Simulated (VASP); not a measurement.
# InAs (P1) in VASP: single point with PBE

Aim: the single point of InAs with PBE.

All numbers are computed with VASP 6.6.1; they aren't measurements. Logs are shortened: lines on timing, memory, paths and dates and some standing lists are left out, and cuts for length are marked.

**1. The cell of the first run**

The typed cell holds 16 atoms: a = 7.073 Å, b = 7.073 Å, c = 7.073 Å, α = 90.00°, β = 90.00°, γ = 90.00°.

**2. Single point, PBE**

Contents of INCAR:

```
PREC = Accurate
ENCUT = 520
EDIFF = 1E-7
ISMEAR = -1
SIGMA = 0.039
LREAL = Auto
LASPH = True
NELM = 80
ALGO = Normal
ISIF = 2
LWAVE = False
LCHARG = False
GGA = PE
NBANDS = 86
```

Contents of KPOINTS:

```
Automatic mesh
0
Gamma
  2 2 2
```

Contents of POSCAR:

```
InAs
1.0
    7.0730821581      0.0000000000      0.0000000000
    0.0000000000      7.0730821581      0.0000000000
    0.0000000000      0.0000000000      7.0730821581
In As
8 8
Direct
   -0.0010453717      0.0031553430      0.0035669033
   -0.0094425596     -0.0072778739      0.5028023032
   -0.0163307873      0.5101698127     -0.0020043596
   -0.0048038464      0.4975245475      0.5017412382
    0.5232792321     -0.0055008551      0.0071987005
    0.5112452986      0.0034021943      0.4921991463
    0.5002737026      0.4964366201     -0.0016541586
    0.5068761991      0.4994266885      0.4942228751
    0.2532850545      0.2453815693      0.2471468535
    0.2542232594      0.2531670013      0.7498271449
    0.2380559086      0.7523351039      0.2593261267
    0.2581242461      0.7554452049      0.7473197514
    0.7391026830      0.2438333051      0.2589516082
    0.7335116268      0.2479981090      0.7422666502
    0.7570785805      0.7551925569      0.2489046445
    0.7512138105      0.7507288734      0.7492110061
```

Potentials or basis: VASP PAW PBE potentials, release 64 (In_d, As).

Started as:

```bash
$ cat potpaw_PBE.64/In_d/POTCAR potpaw_PBE.64/As/POTCAR > POTCAR
$ mpirun -np 1 vasp_std > vasp.out
```

OUTCAR:

```text
PREC = Accurate
   ENCUT = 520
   EDIFF = 1E-7
   ISMEAR = -1
   LREAL = Auto
   LASPH = True
   NELM = 80
   ISIF = 2
   GGA = PE

 ion  position               nearest neighbor table
   1  0.999  0.003  0.004-  15 3.00   9 3.02  11 3.05  16 3.08  13 3.09  10 3.10  12 3.12  14 3.15
                             5 3.37   3 3.49   2 3.53   2 3.54   3 3.59   5 3.71
   2  0.991  0.993  0.503-  15 2.96  16 2.97  11 2.99  13 3.05  12 3.06  14 3.07   9 3.15  10 3.15
                             6 3.39   4 3.50   1 3.53   1 3.54   4 3.57   6 3.68
   3  0.984  0.510  0.998-  16 2.95  15 2.95  11 3.10  14 3.14  12 3.15  13 3.15  10 3.17   9 3.20
                             7 3.42   1 3.49   4 3.51   4 3.57   1 3.59   7 3.66
   4  0.995  0.498  0.502-  11 3.02  16 3.04  15 3.06  10 3.07  14 3.07  13 3.07   9 3.12  12 3.13
                             8 3.45   2 3.50   3 3.51   3 3.57   2 3.57   8 3.62
   5  0.523  0.994  0.007-  15 2.92  13 2.93  16 2.98  14 2.99   9 3.11  12 3.12  11 3.19  10 3.21
                             1 3.37   6 3.43   7 3.53   7 3.55   6 3.64   1 3.71
   6  0.511  0.003  0.492-  13 2.87  14 2.93  15 3.01   9 3.04  16 3.06  12 3.09  11 3.10  10 3.12
                             2 3.39   5 3.43   8 3.51   8 3.56   5 3.64   2 3.68
   7  0.500  0.496  0.998-  10 3.01  14 3.01   9 3.05  12 3.07  13 3.07  16 3.08  15 3.13  11 3.18
                             3 3.42   8 3.51   5 3.53   5 3.55   8 3.57   3 3.66
   8  0.507  0.499  0.494-  13 2.96  14 2.97  16 3.07  15 3.07  10 3.08   9 3.08  11 3.09  12 3.10
                             4 3.45   7 3.51   6 3.51   6 3.56   7 3.57   4 3.62
   9  0.253  0.245  0.247-   1 3.02   6 3.04   7 3.05   8 3.08   5 3.11   4 3.12   2 3.15   3 3.20

  10  0.254  0.253  0.750-   7 3.01   4 3.07   8 3.08   1 3.10   6 3.12   2 3.15   3 3.17   5 3.21

  11  0.238  0.752  0.259-   2 2.99   4 3.02   1 3.05   8 3.09   3 3.10   6 3.10   7 3.18   5 3.19

  12  0.258  0.755  0.747-   2 3.06   7 3.07   6 3.09   8 3.10   1 3.12   5 3.12   4 3.13   3 3.15

  13  0.739  0.244  0.259-   6 2.87   5 2.93   8 2.96   2 3.05   7 3.07   4 3.07   1 3.09   3 3.15

  14  0.734  0.248  0.742-   6 2.93   8 2.97   5 2.99   7 3.01   2 3.07   4 3.07   3 3.14   1 3.15

  15  0.757  0.755  0.249-   5 2.92   3 2.95   2 2.96   1 3.00   6 3.01   4 3.06   8 3.07   7 3.13

  16  0.751  0.751  0.749-   3 2.95   2 2.97   5 2.98   4 3.04   6 3.06   8 3.07   7 3.08   1 3.08

  LATTYP: Found a simple cubic cell.
 ALAT       =     7.0730821581

  Lattice vectors:

 A1 = (   7.0730821581,   0.0000000000,   0.0000000000)
 A2 = (   0.0000000000,   7.0730821581,   0.0000000000)
 A3 = (   0.0000000000,   0.0000000000,   7.0730821581)

Analysis of symmetry for initial positions (statically):
=====================================================================
 Subroutine PRICEL returns:
 Original cell was already a primitive cell.

 Routine SETGRP: Setting up the symmetry group for a
 simple cubic supercell.

 Subroutine GETGRP returns: Found  1 space group operations
 (whereof  1 operations were pure point group operations)
 out of a pool of 48 trial point group operations.

The static configuration has the point symmetry C_1 .

Analysis of symmetry for dynamics (positions and initial velocities):
=====================================================================
 Subroutine PRICEL returns:
 Original cell was already a primitive cell.

 Routine SETGRP: Setting up the symmetry group for a
 simple cubic supercell.

 Subroutine GETGRP returns: Found  1 space group operations
 (whereof  1 operations were pure point group operations)
 out of a pool of 48 trial point group operations.

The dynamic configuration has the point symmetry C_1 .

 Subroutine INISYM returns: Found  1 space group operations
 (whereof  1 operations are pure point group operations),
 and found     1 'primitive' translations

----------------------------------------------------------------------------------------

                                     Primitive cell

  volume of cell :     353.8556

  direct lattice vectors                    reciprocal lattice vectors
     7.073082158  0.000000000  0.000000000     0.141381081  0.000000000  0.000000000
     0.000000000  7.073082158  0.000000000     0.000000000  0.141381081  0.000000000
     0.000000000  0.000000000  7.073082158     0.000000000  0.000000000  0.141381081

  length of vectors
     7.073082158  7.073082158  7.073082158     0.141381081  0.141381081  0.141381081

  position of ions in fractional coordinates (direct lattice)
     0.998954628  0.003155343  0.003566903
     0.990557440  0.992722126  0.502802303
     0.983669213  0.510169813  0.997995640
     0.995196154  0.497524547  0.501741238
     0.523279232  0.994499145  0.007198700
     0.511245299  0.003402194  0.492199146
[... 8 lines left out ...]
     0.757078581  0.755192557  0.248904645
     0.751213810  0.750728873  0.749211006

  ion indices of the primitive-cell ions
   primitive index   ion index
                 1           1
                 2           2
                 3           3
                 4           4
                 5           5
                 6           6
[... 8 lines left out ...]
                15          15
                16          16

----------------------------------------------------------------------------------------

 KPOINTS: Automatic mesh

Automatic generation of k-mesh.
 Grid dimensions read from file:
 generate k-points for:    2    2    2

 Generating k-lattice:

  Cartesian coordinates                     Fractional coordinates (reciprocal lattice)
     0.070690540  0.000000000  0.000000000     0.500000000  0.000000000  0.000000000
     0.000000000  0.070690540  0.000000000     0.000000000  0.500000000  0.000000000
     0.000000000  0.000000000  0.070690540     0.000000000  0.000000000  0.500000000

  Length of vectors
     0.070690540  0.070690540  0.070690540

  Shift w.r.t. Gamma in fractional coordinates (k-lattice)
     0.000000000  0.000000000  0.000000000

 Subroutine IBZKPT returns following result:
 ===========================================

 Found      8 irreducible k-points:

 Following reciprocal coordinates:
            Coordinates               Weight
  0.000000  0.000000  0.000000      1.000000
  0.500000  0.000000  0.000000      1.000000
  0.000000  0.500000  0.000000      1.000000
  0.000000  0.000000  0.500000      1.000000
  0.500000  0.500000  0.000000      1.000000
  0.000000  0.500000  0.500000      1.000000
  0.500000  0.000000  0.500000      1.000000
  0.500000  0.500000  0.500000      1.000000
   k-points           NKPTS =      8   k-points in BZ     NKDIM =      8   number of bands    NBANDS=     86
   number of dos      NEDOS =    301   number of ions     NIONS =     16
   total plane-waves  NPLWV = 157464
   dimension x,y,z NGX =    54 NGY =   54 NGZ =   54
   dimension x,y,z NGXF=   108 NGYF=  108 NGZF=  108
   ions per type =               8   8
   NGX,Y,Z   is equivalent  to a cutoff of  12.69, 12.69, 12.69 a.u.
   NGXF,Y,Z  is equivalent  to a cutoff of  25.38, 25.38, 25.38 a.u.
 SYSTEM =  unknown system
   PREC   = accura    normal or accurate (medium, high low for compatibility)
   ISTART =      0    job   : 0-new  1-cont  2-samecut
   ICHARG =      2    charge: 1-file 2-atom 10-const
   ISPIN  =      1    spin polarized calculation?
   LNONCOLLINEAR =      F non collinear calculations
   LSORBIT =      F    spin-orbit coupling
   LASPH  =      T    aspherical Exc in radial PAW
   ENCUT  =  520.0 eV  38.22 Ry    6.18 a.u.  13.15 13.15 13.15*2*pi/ulx,y,z
   NELM   =     80;   NELMIN=  2; NELMDL= -5     # of ELM steps
   EDIFF  = 0.1E-06   stopping-criterion for ELM
   LREAL  =      T    real-space projection
   EDIFFG = 0.1E-05   stopping-criterion for IOM
   NSW    =      0    number of steps for IOM
   IBRION =     -1    ionic relax: 0-MD 1-quasi-New 2-CG
   NFREE  =      0    steps in history (QN), initial steepest desc. (CG)
   ISIF   =      2    stress and relaxation
   ISYM   =      2    0-nonsym 1-usesym 2-fastsym
   POTIM  = 0.5000    time-step for ionic-motion
   TEBEG  =    0.0;   TEEND  =   0.0 temperature during run
   PSTRESS=    0.0 pullay stress
   NELECT =     144.0000    total number of electrons
   NUPDOWN=      -1.0000    fix difference up-down
   EMIN   =  10.00;   EMAX   =-10.00  energy-range for DOS
   EFERMI =   0.00;   METHOD = LEGACY
   ISMEAR =    -1;   SIGMA  =   0.04  broadening in eV -4-tet -1-fermi 0-gaus
   EFERMI_NEDOS =   21; number of points for ismear=-14 and -15
   IALGO  =     38    algorithm
   IMIX   =      4    mixing-type and parameters
     AMIX     =   0.40;   BMIX     =  1.00
     AMIX_MAG =   1.60;   BMIX_MAG =  1.00
  volume/ion in A,a.u.               =      22.12       149.25
  Fermi-wavevector in a.u.,A,eV,Ry     =   1.213166  2.292552 20.024676  1.471772
  Thomas-Fermi vector in A             =   2.348627
   LORBIT       =      0    0 simple, 1 ext, 2 COOP (PROOUT), +10 PAW based schemes
   GGA     = PE    functional components
   LHFCALC =     F    Hartree Fock is set to
   AEXX    =    0.0000 exact exchange contribution
   IVDW    =     0    specifies the selected vdW correction
   LEPSILON=     F    determine dielectric tensor
   LRPA    =     F    only Hartree local field effects (RPA)
 non-spin polarized calculation
  energy-cutoff  :      520.00
  volume of cell :      353.86
 maximum number of plane-waves:      9568
 NGX is ok and might be reduce to    54
   NGX = 27   NGY = 27   NGZ = 27

 number of electron     143.9999999 magnetization

 Free energy of the ion-electron system (eV)
  ---------------------------------------------------
  ext. energy  EPLUGINS =         0.00000000
  ---------------------------------------------------
  free energy    TOTEN  =       -54.51252308 eV

  energy without entropy =      -54.44425395  energy(sigma->0) =      -54.47838852

 E-fermi :   6.9687     XC(G=0): -10.5724

 val. band max:        6.9522845240   @ k =   0.0000   0.0000   0.0000
 cond. band min:       6.9742084763   @ k =   0.0000   0.5000   0.0000
 fundamental gap:      0.0219239523
 Fermi energy:         6.9687065000

 k-point     1 :       0.0000    0.0000    0.0000
  band No.  band energies     occupation
      1      -7.4726      2.00000
      2      -7.4677      2.00000
      3      -7.4649      2.00000
      4      -7.3591      2.00000
      5      -7.3508      2.00000
      6      -7.3349      2.00000
[... 76 lines left out ...]
     83       9.2320      0.00000
     84      10.3552      0.00000

 k-point     2 :       0.5000    0.0000    0.0000
  band No.  band energies     occupation
      1      -7.4222      2.00000
      2      -7.3912      2.00000
      3      -7.3861      2.00000
      4      -7.3660      2.00000
      5      -7.3467      2.00000
      6      -7.3266      2.00000
[... 511 lines left out ...]
     83       9.1473      0.00000
     84       9.1958      0.00000

 k-point     8 :       0.5000    0.5000    0.5000
  band No.  band energies     occupation
      1      -7.3335      2.00000
      2      -7.3241      2.00000
      3      -7.3100      2.00000
      4      -7.2998      2.00000
      5      -7.2747      2.00000
      6      -7.2699      2.00000
[... 76 lines left out ...]
     83      10.9991      0.00000
     84      11.0161      0.00000
 [bands above 84 left out]

------------------------ aborting loop because EDIFF is reached ----------------------------------------

  FORCE on cell =-STRESS in cart. coord.  units (eV):
  Direction    XX          YY          ZZ          XY          YZ          ZX
  --------------------------------------------------------------------------------------
  -------------------------------------------------------------------------------------
  Total        5.6144156      5.8916208      6.2206065      0.1296932     -0.0014816     -0.0209023
  in kB       25.4207891     26.6759113     28.1654833      0.5872209     -0.0067082     -0.0946410
  external PRESSURE =      26.7540612 kB  Pullay stress =       0.0000000 kB

 VOLUME and BASIS-vectors are now :
 -----------------------------------------------------------------------------
  energy-cutoff  :      520.00
  volume of cell :      353.86
      direct lattice vectors                 reciprocal lattice vectors
     7.073082158  0.000000000  0.000000000     0.141381081  0.000000000  0.000000000
     0.000000000  7.073082158  0.000000000     0.000000000  0.141381081  0.000000000
     0.000000000  0.000000000  7.073082158     0.000000000  0.000000000  0.141381081

 POSITION                                       TOTAL-FORCE (eV/Angst)
 -----------------------------------------------------------------------------------
      7.06569      0.02232      0.02523         0.242964      0.163258     -0.137395
      7.00629      7.02161      3.55636         0.284381      0.189694      0.096715
      6.95757      3.60847      7.05891         0.275226     -0.229351      0.014787
      7.03910      3.51903      3.54886         0.181656     -0.134764     -0.007082
      3.70120      7.03417      0.05092        -0.498015     -0.056336     -0.207057
      3.61608      0.02406      3.48136        -0.503019     -0.225729      0.217651
[... 8 lines left out ...]
      5.35488      5.34154      1.76052        -0.163751     -0.092464      0.034592
      5.31340      5.30997      5.29923         0.015552     -0.011901     -0.141252
 -----------------------------------------------------------------------------------
    total drift:                               -0.011128     -0.013309     -0.002602

  FREE ENERGIE OF THE ION-ELECTRON SYSTEM (eV)
  ---------------------------------------------------
  free  energy   TOTEN  =       -54.5125230834 eV

  energy  without entropy=      -54.4442539523  energy(sigma->0) =      -54.47838852
```

It took 7.6 min on 1 thread of Intel Xeon Platinum 8259CL at 2.50GHz (Skylake/Cascade Lake), shared host; peak memory 0.45 GiB.

What came out:

```
Free energy            : -54.5125 eV
Pressure               : 2.7 GPa
Largest force          : 0.593 eV/Å
Band gap on the k mesh : zero (band 72 reaches 7.90 eV, above the bottom of band 73 at 6.94 eV)
```

Forces in eV/Å, atoms in the order of the input:
```
In   0.243  0.163 -0.137
In   0.284  0.190  0.097
In   0.275 -0.229  0.015
In   0.182 -0.135 -0.007
In  -0.498 -0.056 -0.207
In  -0.503 -0.226  0.218
In  -0.208  0.100  0.087
In  -0.223  0.225 -0.015
As  -0.009 -0.061 -0.047
As  -0.011 -0.065 -0.060
As   0.109 -0.059  0.128
As   0.241  0.160 -0.017
As   0.220  0.183  0.016
As   0.046 -0.085  0.037
As  -0.164 -0.092  0.035
As   0.016 -0.012 -0.141
```

Stress tensor (GPa, compression positive):
```
 2.54  0.06 -0.01
 0.06  2.67  0.00
-0.01  0.00  2.82
```

Caveat: the k points lie up to 0.44 Å⁻¹ apart; spin-orbit coupling is left out, which moves the levels of the heavy elements.
